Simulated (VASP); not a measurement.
Set up this calculation in VASP 6.6.1, as the native input.

- Task: single point
- Functional: PBE
- Potentials or basis: VASP PAW PBE potentials, release 64 (Ti_sv, N, B)
- Cutoff: 520 eV
- k mesh: 4 × 4 × 4
- Occupations: fermi-dirac, width 0.3447 eV
- Spin: no spin polarisation
- Dipole correction: no
- Further INCAR settings: LREAL = Auto; ALGO = Normal; EDIFF = 1e-06; NBANDS = 98

The structure of Ti6B7N13 lies in POSCAR:

```
Ti6B7N13
1.0
    6.5909440000      0.1073650000     -0.0109400000
    0.1073650000      6.3478060000      0.1405630000
   -0.0109400000      0.1405630000      6.3290700000
Ti N B
6 13 7
Direct
    0.4783437123      0.9053563867      0.1236617181
    0.1916947920      0.4936418056      0.2652129509
    0.0877332497      0.0190736351      0.2568954228
    0.8461684319      0.8225521365      0.6167647873
    0.3376893822      0.8283335847      0.6123449174
    0.9024855978      0.4774026964      0.9005789601
    0.7009442376      0.2690100250      0.8416347718
    0.6419481481      0.6509267177      0.0996911243
    0.4095277950      0.6382357081      0.8180422037
    0.9197789975      0.3831676615      0.2033645007
    0.7218489302      0.5417358727      0.5546418994
    0.2814984587      0.1276337128      0.1261592622
    0.5036750250      0.3960703501      0.2747071452
    0.0653412034      0.7132065323      0.8419753817
    0.0779990623      0.9277910685      0.7722687311
    0.5607069119      0.9441711717      0.7385265188
    0.9955698353      0.7090011893      0.3712590759
    0.1946698644      0.3050051586      0.7679035564
    0.5407760153      0.9920463949      0.4104298110
    0.4334040334      0.1975947671      0.3170896852
    0.5406186675      0.1182252304      0.5883835353
    0.7227845448      0.4948726688      0.2980954275
    0.2312589696      0.5021364855      0.8860766931
    0.7052655856      0.3289227997      0.6284385708
    0.5547180219      0.5201226903      0.9339688460
    0.1801796161      0.1075377712      0.9056886721
```

These files were run (other wordings do the same):

INCAR

```
SYSTEM = Ti6B7N13
PREC     = Accurate       ! precision mode
ENCUT    = 520            ! plane-wave cutoff, eV
EDIFF    = 1E-6           ! SCF threshold, eV
ISMEAR   = -1             ! smearing method
SIGMA    = 0.3447         ! smearing width, eV
LREAL    = Auto         
LASPH    = .True.         ! aspherical terms in the spheres
NELM     = 60             ! most SCF steps
ALGO     = Normal         ! electronic algorithm
ISIF     = 2              ! what is computed and relaxed
LWAVE    = .False.        ! write WAVECAR
LCHARG   = .False.        ! write CHGCAR
GGA      = PE             ! functional
NBANDS   = 98             ! bands
```

KPOINTS

```
regular mesh
0
Gamma
  4 4 4
  0 0 0
```

Potentials or basis: VASP PAW PBE potentials, release 64 (Ti_sv, N, B).

The run is started by

```sh
$ cat potpaw_PBE.64/Ti_sv/POTCAR potpaw_PBE.64/N/POTCAR potpaw_PBE.64/B/POTCAR > POTCAR
$ mpirun -np 1 vasp_std > vasp.out
```

It gave:

The pressure is 8.9 GPa, the largest force is 8.171 eV/Å and the band gap on the k mesh is 0.04 eV (least direct gap 0.15 eV).

Caveat: the atoms stand as in a frame of molecular dynamics; so wide a smearing shifts energies and pressures.

It took 53 min on 1 thread of Oxide Virtual Turin-like Processor, with other jobs on the host, peak memory 0.66 GiB.
